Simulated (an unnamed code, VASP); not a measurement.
**NbP: VASP beside the unnamed code**

The input POSCAR:

```
NbP
1.0
   -1.6351092071      1.6351092071      5.6150101969
    1.6351092071     -1.6351092071      5.6150101969
    1.6351092071      1.6351092071     -5.6150101969
Nb P
2 2
Direct
    0.7498223615      0.7498223615      0.0000000000
    0.4998223615      0.9998223615      0.5000000000
    0.3328062135      0.3328062135      0.0000000000
    0.0828062135      0.5828062135      0.5000000000
```

File INCAR.step1:

```
ALGO     = Normal         # electronic algorithm
EDIFF    = 1E-4           # SCF threshold, eV
ENCUT    = 520            # plane-wave cutoff, eV
GGA      = PE             # functional
ISMEAR   = -1             # smearing method
LASPH    = True           # aspherical terms in the spheres
LCHARG   = False          # write CHGCAR
LREAL    = False          # projectors in reciprocal space
LWAVE    = True           # write WAVECAR
NBANDS   = 26             # bands
NELM     = 100            # most SCF steps
PREC     = Accurate       # precision mode
SIGMA    = 0.02           # smearing width, eV
```

Contents of INCAR.step2:

```
ALGO     = Normal         # electronic algorithm
EDIFF    = 1E-6           # SCF threshold, eV
ENCUT    = 520            # plane-wave cutoff, eV
ISIF     = 2              # what is computed and relaxed
ISMEAR   = -1             # smearing method
ISTART   = 1            
LASPH    = True           # aspherical terms in the spheres
LCHARG   = False          # write CHGCAR
LMIXTAU  = True         
LREAL    = False          # projectors in reciprocal space
LWAVE    = False          # write WAVECAR
METAGGA  = R2SCAN         # meta-GGA
NBANDS   = 26             # bands
NELM     = 100            # most SCF steps
PREC     = Accurate       # precision mode
SIGMA    = 0.02           # smearing width, eV
```

File KPOINTS:

```
k-points
0
Gamma
  8 8 8
```

Input for the unnamed code:

```yaml
crystal:
  lattice:
    - [-1.6351092071, 1.6351092071, 5.6150101969]
    - [1.6351092071, -1.6351092071, 5.6150101969]
    - [1.6351092071, 1.6351092071, -5.6150101969]
  atoms:
    - { symbol: Nb, position: [0.7498223615, 0.7498223615, 0.0] }
    - { symbol: Nb, position: [0.4998223615, 0.9998223615, 0.5] }
    - { symbol: P, position: [0.3328062135, 0.3328062135, 0.0] }
    - { symbol: P, position: [0.0828062135, 0.5828062135, 0.5] }
kpoints:
  mp_grid: { grid: [8, 8, 8] }
hamiltonian:
  xc: r2scan
scf:
  occupations: { method: fermi_dirac, width: 0.02 }
  n_extra_bands: 5
output:
  forces: true
  stress: true
  eigenvalues: true
```

Alike in both runs: task single point; functional r2SCAN; k mesh 8 × 8 × 8; occupations fermi-dirac, width 0.02 eV; no spin polarisation.

|  | VASP | unnamed code |
| --- | --- | --- |
| version | VASP 6.6.1 | unnamed code |
| potentials or method | VASP PAW PBE potentials, release 64 (Nb_sv, P) | plane waves, PAW |
| plane-wave cutoff (eV) | 520 | 500 |
| valence electrons in the cell | 36 | 36 |

|  | VASP | unnamed code | unnamed code less VASP |
| --- | --- | --- | --- |
| pressure (GPa) | 13.4 | 13.9 | +0.51 |
| traceless stress, the component that is largest in VASP (GPa) | -1.15 | -1.20 | -0.050 |
| rms of the force components (eV/Å) | 0.017 | 0.018 | +0.0010 |

VASP's potentials were made for PBE, not for r2SCAN. Atom by atom the forces differ by 0.001 eV/Å (rms over components).

Cost of the runs:

|  | VASP | unnamed code |
| --- | --- | --- |
| wall time | not given | 4.4 s |
| run on | 1 core | 2 threads |
| processor | Intel Xeon 6975P-C (Granite Rapids) | Intel Xeon 6975P-C (Granite Rapids) |
| launch command | `mpirun -np 1 vasp_std > vasp.out` | `dft run input.yaml --threads 2 --pin off --max-ram 3686MiB --backend cpu --events-out ev --progress --plain --runs-dir out` |

Each run was timed once on a shared host, so it is rough. A time includes anything else that the run computed. The unnamed code was a development build. These times show the scale of the cost.
